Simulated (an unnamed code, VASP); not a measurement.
**WC in VASP and in the unnamed code**

Contents of INCAR:

```
SYSTEM = WC
PREC = Accurate
ENCUT = 600
EDIFF = 1E-6
ISMEAR = -1
SIGMA = 0.05
LREAL = .False.
LASPH = .True.
NELM = 100
ALGO = Normal
ISIF = 3
LWAVE = .False.
LCHARG = .False.
GGA = PS
IBRION = 2
NSW = 60
EDIFFG = -0.01
```

Contents of KPOINTS:

```
regular mesh
0
Gamma
  10 10 6
  0 0 0
```

POSCAR

```
WC
1.0
    1.6403461100     -2.1180379000      0.0000000000
    1.6403461100      2.1180379000      0.0000000000
    0.0000000000      0.0000000000      4.3094211000
W C
1 1
Direct
    0.5000000000      0.5000000000      0.5000000000
    0.0000000000      0.0000000000      0.0000000000
```

Contents of input.yaml:

```yaml
crystal:
  lattice:
    - [1.64034611, -2.1180379, 0.0]
    - [1.64034611, 2.1180379, 0.0]
    - [0.0, 0.0, 4.3094211]
  atoms:
    - { symbol: W, position: [0.5, 0.5, 0.5] }
    - { symbol: C, position: [0.0, 0.0, 0.0] }
hamiltonian:
  xc: pbesol
  pseudopotentials: { kind: paw }
kpoints:
  mp_grid: { grid: [10, 10, 6] }
scf:
  occupations: { method: fermi_dirac, width: 0.05 }
output:
  forces: true
  stress: true
  eigenvalues: true
  write_density: true
  write_potential: true
  elf: true
  volumetric_format: npy
relax:
  f_tol: 0.01
  max_steps: 40
  cell: { stress_tol: 0.05 }
```

Alike in both runs: task relaxation of cell and atoms; functional PBEsol; k mesh 10 × 10 × 6; occupations fermi-dirac, width 0.05 eV; no spin polarisation.

|  | VASP | unnamed code |
| --- | --- | --- |
| version | VASP 6.6.1 | unnamed code |
| potentials or method | VASP PAW PBE potentials, release 64 (W_sv, C) | unnamed-code PAW |
| plane-wave cutoff (eV) | 600 | 420 |
| valence electrons in the cell | 18 | 18 |

|  | VASP | unnamed code | unnamed code less VASP |
| --- | --- | --- | --- |
| gap on the k mesh at the Fermi level, each at its own relaxed structure (eV) | none | none | - |
| relaxed volume (Å³/atom) | 11.34 | 11.32 | -0.017 |
| relaxed cell length with the largest relative difference (Å) | 3.003 | 3.001 | -0.0022 |

VASP's potentials were made for PBE, not for PBEsol. A gap of «none» marks a metal or a gap that the smearing closes.

Spin-orbit coupling is off throughout. Noted on VASP's run: the volume moved by over 15 %. Noted on the unnamed code's run: the volume moved by over 15 %; the plane-wave basis is chosen anew once the cell has moved, so the energies of steps on either side of that aren't comparable.

Time and hardware:

|  | VASP | unnamed code |
| --- | --- | --- |
| wall time | not given | 29 s |
| run on | 1 core | 2 threads |
| processor | Intel Xeon 6975P-C (Granite Rapids) | Arm Neoverse V1 |
| launch command | `mpirun -np 1 vasp_std > vasp.out` | `dft run input.yaml --threads 2 --pin off --max-ram 5632MiB --backend cpu --events-out ev --progress --plain --runs-dir out` |

Each run was timed once on a host shared with other jobs, which can slow it. The unnamed code's time covers its whole relaxation, of 18 steps. The unnamed code was a development build.
